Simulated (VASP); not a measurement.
# InGa3P4 (P-43m) in VASP: notebook

InGa3P4 is run at these levels: PBE, r2SCAN; tasks: single point, relaxation of cell and atoms.

Program: VASP 6.6.1. These are calculated values, not measurements. Logs are shortened: lines on timing, memory, paths and dates and some standing lists are left out, and cuts for length are marked.

### 1 The cell of the first run

It takes space group P-43m (No. 215, cubic). Conventional cell: a = 5.620 Å, b = 5.620 Å, c = 5.620 Å, α = 90.00°, β = 90.00°, γ = 90.00°. Ga (site symmetry -42m) has 4 P at 2.40 Å within 3.2 Å. Within 3.2 Å of P (site symmetry 3m) lie 3 Ga at 2.40 Å and 1 In at 2.53 Å. Within 3.3 Å of In (site symmetry -43m) lie 4 P at 2.53 Å.

### 2 Single point, PBE

File INCAR:

```
ALGO = Normal ; EDIFF = 1E-6
ENCUT = 520 ; GGA = PE
ISIF = 2 ; ISMEAR = -1
LASPH = T ; LCHARG = T
LELF = T ; LREAL = F
LVHAR = T ; LWAVE = F
NBANDS = 46 ; NELM = 60
PREC = Accurate ; SIGMA = 0.02
```

File KPOINTS:

```
k-points
0
Gamma
  4 4 4
```

File POSCAR:

```
InGa3P4
1.0
    5.6202613922      0.0000000000      0.0000000000
    0.0000000000      5.6202613922      0.0000000000
    0.0000000000      0.0000000000      5.6202613922
Ga P In
3 4 1
Direct
    0.5000000000      0.0000000000      0.0000000000
    0.0000000000      0.5000000000      0.0000000000
    0.0000000000      0.0000000000      0.5000000000
    0.7600012711      0.2399987289      0.2399987289
    0.2399987289      0.7600012711      0.2399987289
    0.2399987289      0.2399987289      0.7600012711
    0.7600012711      0.7600012711      0.7600012711
    0.5000000000      0.5000000000      0.5000000000
```

Potentials or basis: VASP PAW PBE potentials, release 64 (Ga_d, P, In_d).

Command:

```console
$ cat potpaw_PBE.64/Ga_d/POTCAR potpaw_PBE.64/P/POTCAR potpaw_PBE.64/In_d/POTCAR > POTCAR
$ mpirun -np 1 vasp_std > vasp.out
```

OUTCAR:

```text
EDIFF = 1E-6
   ENCUT = 520
   GGA = PE
   ISIF = 2
   ISMEAR = -1
   LASPH = T
   LREAL = F
   NELM = 60
   PREC = Accurate

 ion  position               nearest neighbor table
   1  0.500  0.000  0.000-   4 2.40   5 2.40   6 2.40   7 2.40
   2  0.000  0.500  0.000-   4 2.40   5 2.40   6 2.40   7 2.40
   3  0.000  0.000  0.500-   4 2.40   5 2.40   6 2.40   7 2.40
   4  0.760  0.240  0.240-   1 2.40   2 2.40   3 2.40   8 2.53
   5  0.240  0.760  0.240-   1 2.40   2 2.40   3 2.40   8 2.53
   6  0.240  0.240  0.760-   1 2.40   2 2.40   3 2.40   8 2.53
   7  0.760  0.760  0.760-   1 2.40   2 2.40   3 2.40   8 2.53
   8  0.500  0.500  0.500-   4 2.53   5 2.53   6 2.53   7 2.53

  LATTYP: Found a simple cubic cell.
 ALAT       =     5.6202613922

  Lattice vectors:

 A1 = (   5.6202613922,   0.0000000000,   0.0000000000)
 A2 = (   0.0000000000,   5.6202613922,   0.0000000000)
 A3 = (   0.0000000000,   0.0000000000,   5.6202613922)

Analysis of symmetry for initial positions (statically):
=====================================================================
 Subroutine PRICEL returns:
 Original cell was already a primitive cell.

 Routine SETGRP: Setting up the symmetry group for a
 simple cubic supercell.

 Subroutine GETGRP returns: Found 24 space group operations
 (whereof 24 operations were pure point group operations)
 out of a pool of 48 trial point group operations.

The static configuration has the point symmetry T_d .

Analysis of symmetry for dynamics (positions and initial velocities):
=====================================================================
 Subroutine PRICEL returns:
 Original cell was already a primitive cell.

 Routine SETGRP: Setting up the symmetry group for a
 simple cubic supercell.

 Subroutine GETGRP returns: Found 24 space group operations
 (whereof 24 operations were pure point group operations)
 out of a pool of 48 trial point group operations.

The dynamic configuration has the point symmetry T_d .

 Subroutine INISYM returns: Found 24 space group operations
 (whereof 24 operations are pure point group operations),
 and found     1 'primitive' translations

----------------------------------------------------------------------------------------

                                     Primitive cell

  volume of cell :     177.5291

  direct lattice vectors                    reciprocal lattice vectors
     5.620261392  0.000000000  0.000000000     0.177927667  0.000000000  0.000000000
     0.000000000  5.620261392  0.000000000     0.000000000  0.177927667  0.000000000
     0.000000000  0.000000000  5.620261392     0.000000000  0.000000000  0.177927667

  length of vectors
     5.620261392  5.620261392  5.620261392     0.177927667  0.177927667  0.177927667

  position of ions in fractional coordinates (direct lattice)
     0.500000000  0.000000000  0.000000000
     0.000000000  0.500000000  0.000000000
     0.000000000  0.000000000  0.500000000
     0.760001271  0.239998729  0.239998729
     0.239998729  0.760001271  0.239998729
     0.239998729  0.239998729  0.760001271
     0.760001271  0.760001271  0.760001271
     0.500000000  0.500000000  0.500000000

  ion indices of the primitive-cell ions
   primitive index   ion index
                 1           1
                 2           2
                 3           3
                 4           4
                 5           5
                 6           6
                 7           7
                 8           8

----------------------------------------------------------------------------------------

 KPOINTS: k-points

Automatic generation of k-mesh.
 Grid dimensions read from file:
 generate k-points for:    4    4    4

 Generating k-lattice:

  Cartesian coordinates                     Fractional coordinates (reciprocal lattice)
     0.044481917  0.000000000  0.000000000     0.250000000  0.000000000  0.000000000
     0.000000000  0.044481917  0.000000000     0.000000000  0.250000000  0.000000000
     0.000000000  0.000000000  0.044481917     0.000000000  0.000000000  0.250000000

  Length of vectors
     0.044481917  0.044481917  0.044481917

  Shift w.r.t. Gamma in fractional coordinates (k-lattice)
     0.000000000  0.000000000  0.000000000

 Subroutine IBZKPT returns following result:
 ===========================================

 Found     10 irreducible k-points:

 Following reciprocal coordinates:
            Coordinates               Weight
  0.000000  0.000000  0.000000      1.000000
  0.250000  0.000000  0.000000      6.000000
  0.500000  0.000000  0.000000      3.000000
  0.250000  0.250000  0.000000     12.000000
  0.500000  0.250000  0.000000     12.000000
  0.500000  0.500000  0.000000      3.000000
  0.250000  0.250000  0.250000      8.000000
  0.500000  0.250000  0.250000     12.000000
  0.500000  0.500000  0.250000      6.000000
  0.500000  0.500000  0.500000      1.000000
   k-points           NKPTS =     10   k-points in BZ     NKDIM =     10   number of bands    NBANDS=     46
   number of dos      NEDOS =    301   number of ions     NIONS =      8
   total plane-waves  NPLWV =  74088
   dimension x,y,z NGX =    42 NGY =   42 NGZ =   42
   dimension x,y,z NGXF=    84 NGYF=   84 NGZF=   84
   ions per type =               3   4   1
   NGX,Y,Z   is equivalent  to a cutoff of  12.42, 12.42, 12.42 a.u.
   NGXF,Y,Z  is equivalent  to a cutoff of  24.85, 24.85, 24.85 a.u.
 SYSTEM =  unknown system
   PREC   = accura    normal or accurate (medium, high low for compatibility)
   ISTART =      0    job   : 0-new  1-cont  2-samecut
   ICHARG =      2    charge: 1-file 2-atom 10-const
   ISPIN  =      1    spin polarized calculation?
   LNONCOLLINEAR =      F non collinear calculations
   LSORBIT =      F    spin-orbit coupling
   LASPH  =      T    aspherical Exc in radial PAW
   ENCUT  =  520.0 eV  38.22 Ry    6.18 a.u.  10.45 10.45 10.45*2*pi/ulx,y,z
   NELM   =     60;   NELMIN=  2; NELMDL= -5     # of ELM steps
   EDIFF  = 0.1E-05   stopping-criterion for ELM
   LREAL  =      F    real-space projection
   EDIFFG = 0.1E-04   stopping-criterion for IOM
   NSW    =      0    number of steps for IOM
   IBRION =     -1    ionic relax: 0-MD 1-quasi-New 2-CG
   NFREE  =      0    steps in history (QN), initial steepest desc. (CG)
   ISIF   =      2    stress and relaxation
   ISYM   =      2    0-nonsym 1-usesym 2-fastsym
   POTIM  = 0.5000    time-step for ionic-motion
   TEBEG  =    0.0;   TEEND  =   0.0 temperature during run
   PSTRESS=    0.0 pullay stress
   NELECT =      72.0000    total number of electrons
   NUPDOWN=      -1.0000    fix difference up-down
   EMIN   =  10.00;   EMAX   =-10.00  energy-range for DOS
   EFERMI =   0.00;   METHOD = LEGACY
   ISMEAR =    -1;   SIGMA  =   0.02  broadening in eV -4-tet -1-fermi 0-gaus
   EFERMI_NEDOS =   21; number of points for ismear=-14 and -15
   IALGO  =     38    algorithm
   IMIX   =      4    mixing-type and parameters
     AMIX     =   0.40;   BMIX     =  1.00
     AMIX_MAG =   1.60;   BMIX_MAG =  1.00
  volume/ion in A,a.u.               =      22.19       149.75
  Fermi-wavevector in a.u.,A,eV,Ry     =   1.211795  2.289960 19.979435  1.468447
  Thomas-Fermi vector in A             =   2.347299
   LORBIT       =      0    0 simple, 1 ext, 2 COOP (PROOUT), +10 PAW based schemes
   GGA     = PE    functional components
   LHFCALC =     F    Hartree Fock is set to
   AEXX    =    0.0000 exact exchange contribution
   IVDW    =     0    specifies the selected vdW correction
   LEPSILON=     F    determine dielectric tensor
   LRPA    =     F    only Hartree local field effects (RPA)
 non-spin polarized calculation
  energy-cutoff  :      520.00
  volume of cell :      177.53
 maximum number of plane-waves:      4801
 NGX is ok and might be reduce to    42
   NGX = 21   NGY = 21   NGZ = 21

 number of electron      72.0000004 magnetization

 Free energy of the ion-electron system (eV)
  ---------------------------------------------------
  ext. energy  EPLUGINS =         0.00000000
  ---------------------------------------------------
  free energy    TOTEN  =       -35.60823244 eV

  energy without entropy =      -35.60823244  energy(sigma->0) =      -35.60823244

 E-fermi :   4.9591     XC(G=0):  -9.5327

 val. band max:        4.4797698386   @ k =   0.0000   0.0000   0.0000
 cond. band min:       5.5223797052   @ k =   0.0000   0.0000   0.0000
 fundamental gap:      1.0426098666
 Fermi energy:         4.9590754398

 k-point     1 :       0.0000    0.0000    0.0000
  band No.  band energies     occupation
      1     -10.1297      2.00000
      2     -10.1297      2.00000
      3     -10.1297      2.00000
      4     -10.0427      2.00000
      5     -10.0427      2.00000
      6     -10.0427      2.00000
[... 38 lines left out ...]
     45       8.4589      0.00000
     46       8.4589      0.00000

 k-point     2 :       0.2500    0.0000    0.0000
  band No.  band energies     occupation
      1     -10.1228      2.00000
      2     -10.1228      2.00000
      3     -10.1204      2.00000
      4     -10.0548      2.00000
      5     -10.0394      2.00000
      6     -10.0394      2.00000
[... 38 lines left out ...]
     45       9.3112      0.00000
     46       9.3112      0.00000

 k-point     3 :       0.5000    0.0000    0.0000
  band No.  band energies     occupation
      1     -10.1149      2.00000
      2     -10.1149      2.00000
      3     -10.1059      2.00000
      4     -10.0718      2.00000
      5     -10.0322      2.00000
      6     -10.0322      2.00000
[... 38 lines left out ...]
     45      10.2025      0.00000
     46      10.2048      0.00000

 k-point     4 :       0.2500    0.2500    0.0000
  band No.  band energies     occupation
      1     -10.1190      2.00000
      2     -10.1164      2.00000
      3     -10.1119      2.00000
      4     -10.0631      2.00000
      5     -10.0385      2.00000
      6     -10.0380      2.00000
[... 38 lines left out ...]
     45       9.1166      0.00000
     46       9.8330      0.00000

 k-point     5 :       0.5000    0.2500    0.0000
  band No.  band energies     occupation
      1     -10.1139      2.00000
      2     -10.1086      2.00000
      3     -10.0998      2.00000
      4     -10.0771      2.00000
      5     -10.0340      2.00000
      6     -10.0332      2.00000
[... 38 lines left out ...]
     45       9.8381      0.00000
     46       9.8587      0.00000

 k-point     6 :       0.5000    0.5000    0.0000
  band No.  band energies     occupation
      1     -10.1121      2.00000
      2     -10.0939      2.00000
      3     -10.0939      2.00000
      4     -10.0914      2.00000
      5     -10.0334      2.00000
      6     -10.0310      2.00000
[... 38 lines left out ...]
     45      10.0192      0.00000
     46      10.1651      0.00000

 k-point     7 :       0.2500    0.2500    0.2500
  band No.  band energies     occupation
      1     -10.1175      2.00000
      2     -10.1082      2.00000
      3     -10.1082      2.00000
      4     -10.0710      2.00000
      5     -10.0374      2.00000
      6     -10.0374      2.00000
[... 38 lines left out ...]
     45       9.2845      0.00000
     46      10.1674      0.00000

 k-point     8 :       0.5000    0.2500    0.2500
  band No.  band energies     occupation
      1     -10.1140      2.00000
      2     -10.1040      2.00000
      3     -10.0974      2.00000
      4     -10.0828      2.00000
      5     -10.0352      2.00000
      6     -10.0336      2.00000
[... 38 lines left out ...]
     45       9.9913      0.00000
     46      10.1939      0.00000

 k-point     9 :       0.5000    0.5000    0.2500
  band No.  band energies     occupation
      1     -10.1131      2.00000
      2     -10.0950      2.00000
      3     -10.0950      2.00000
      4     -10.0937      2.00000
      5     -10.0343      2.00000
      6     -10.0330      2.00000
[... 38 lines left out ...]
     45       9.4154      0.00000
     46       9.7242      0.00000

 k-point    10 :       0.5000    0.5000    0.5000
  band No.  band energies     occupation
      1     -10.1139      2.00000
      2     -10.0962      2.00000
      3     -10.0962      2.00000
      4     -10.0962      2.00000
      5     -10.0351      2.00000
      6     -10.0351      2.00000
[... 38 lines left out ...]
     45       9.3435      0.00000
     46       9.3754      0.00000

------------------------ aborting loop because EDIFF is reached ----------------------------------------

  FORCE on cell =-STRESS in cart. coord.  units (eV):
  Direction    XX          YY          ZZ          XY          YZ          ZX
  --------------------------------------------------------------------------------------
  -------------------------------------------------------------------------------------
  Total       -0.0268674     -0.0268674     -0.0268674     -0.0000000      0.0000000     -0.0000000
  in kB       -0.2424751     -0.2424751     -0.2424751     -0.0000000      0.0000000     -0.0000000
  external PRESSURE =      -0.2424751 kB  Pullay stress =       0.0000000 kB

 VOLUME and BASIS-vectors are now :
 -----------------------------------------------------------------------------
  energy-cutoff  :      520.00
  volume of cell :      177.53
      direct lattice vectors                 reciprocal lattice vectors
     5.620261392  0.000000000  0.000000000     0.177927667  0.000000000  0.000000000
     0.000000000  5.620261392  0.000000000     0.000000000  0.177927667  0.000000000
     0.000000000  0.000000000  5.620261392     0.000000000  0.000000000  0.177927667

 POSITION                                       TOTAL-FORCE (eV/Angst)
 -----------------------------------------------------------------------------------
      2.81013      0.00000      0.00000        -0.000000     -0.000000      0.000000
      0.00000      2.81013      0.00000        -0.000000      0.000000      0.000000
      0.00000      0.00000      2.81013         0.000000      0.000000      0.000000
      4.27141      1.34886      1.34886        -0.002313      0.002313      0.002313
      1.34886      4.27141      1.34886         0.002313     -0.002313      0.002313
      1.34886      1.34886      4.27141         0.002313      0.002313     -0.002313
      4.27141      4.27141      4.27141        -0.002313     -0.002313     -0.002313
      2.81013      2.81013      2.81013         0.000000      0.000000      0.000000
 -----------------------------------------------------------------------------------
    total drift:                                0.000000      0.000000     -0.000000

  FREE ENERGIE OF THE ION-ELECTRON SYSTEM (eV)
  ---------------------------------------------------
  free  energy   TOTEN  =       -35.6082324366 eV

  energy  without entropy=      -35.6082324366  energy(sigma->0) =      -35.60823244
```

Run time: 1.8 min. Hardware: 1 thread of Intel Xeon 6975P-C (Granite Rapids), shared host; peak memory 0.29 GiB.

What came out:

* Free energy: -35.6082 eV
* Pressure: 0.0 GPa
* Largest force: 0.004 eV/Å
* Band gap on the k mesh: 1.04 eV

Forces in eV/Å, atoms in the order of the input:
```
Ga   0.000  0.000  0.000
Ga   0.000  0.000  0.000
Ga   0.000  0.000  0.000
P   -0.002  0.002  0.002
P    0.002 -0.002  0.002
P    0.002  0.002 -0.002
P   -0.002 -0.002 -0.002
In   0.000  0.000  0.000
```

Levels at points of the mesh, in eV from the valence-band top:
```tsv
k point	band 34	band 35	band 36	band 37	band 38	band 39
(0.00, 0.00, 0.00)	0.00	0.00	0.00	1.04	1.76	1.76
(0.50, 0.00, 0.00)	-1.70	-1.32	-1.32	2.23	2.27	3.36
(0.50, 0.50, 0.00)	-1.10	-0.92	-0.92	2.75	2.75	3.30
(0.50, 0.50, 0.50)	-0.76	-0.76	-0.76	1.35	1.35	1.35
```

Caveat: spin-orbit coupling is left out, which moves the levels of the heavy elements. A k mesh can miss the band edges.

(Continued in part 2 of 2.)
